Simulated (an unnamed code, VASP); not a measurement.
**CoSi in VASP and in the unnamed code**

```
Co Si
1.0
     4.34152    0.00000    0.00000
     0.00000    4.34152    0.00000
     0.00000    0.00000    4.34152
Co Si
4 4
Cartesian
  0.6363 0.6363 0.6363
  1.5345 3.7052 2.8071
  2.8071 1.5345 3.7052
  3.7052 2.8071 1.5345
  3.6627 3.6627 3.6627
  2.8496 0.6788 1.4919
  1.4919 2.8496 0.6788
  0.6788 1.4919 2.8496
```

Alike in both runs: functional PBEsol; k mesh 8 × 8 × 8; occupations gaussian, width 0.1 eV; no spin polarisation.

The unnamed code relaxed the structure, and its values are those at the end. VASP's run is a single point on that final structure, the one shown.

|  | VASP | unnamed code |
| --- | --- | --- |
| version | VASP 6.6.1 | unnamed code |
| potentials or method | VASP PAW PBE potentials, release 64 (Co, Si) | scalar-relativistic, plane waves, PAW |
| plane-wave cutoff (eV) | 520 | 420 |
| valence electrons in the cell | 52 | 84 |

VASP gave:

| Item | Value |
| --- | --- |
| gap on the k mesh at the Fermi level (eV) | none |
| pressure (GPa) | 8.1 |
| rms of the force components (eV/Å) | 0.003 |

Task: What did the unnamed code give for the same quantities?

Result: gap on the k mesh at the Fermi level (eV): none; pressure (GPa): 7.9; rms of the force components (eV/Å): 0.001.

VASP's potentials were made for PBE, not for PBEsol. A gap of «none» marks a metal or a gap that the smearing closes. VASP's potentials hold 52 valence electrons a cell and the unnamed code's 84, so a difference there can come from the potentials and not from the codes. The unnamed code's warnings: stress scf threshold loose.

Cost of the runs:

|  | VASP | unnamed code |
| --- | --- | --- |
| wall time | not given | 23 s |
| run on | 1 core | 2 threads |
| processor | Intel Xeon 8259CL | AMD EPYC 7R43 (Zen 3) |
| launch command | `mpirun -np 1 vasp_std > vasp.out` | `dft run input.yaml --threads 2 --pin off --max-ram 5120MiB --backend cpu --events-out ev --progress --plain --runs-dir out` |

Each run was timed once on a host shared with other jobs, which can slow it. The unnamed code's time covers its whole relaxation, of 3 steps. The unnamed code was a development build.
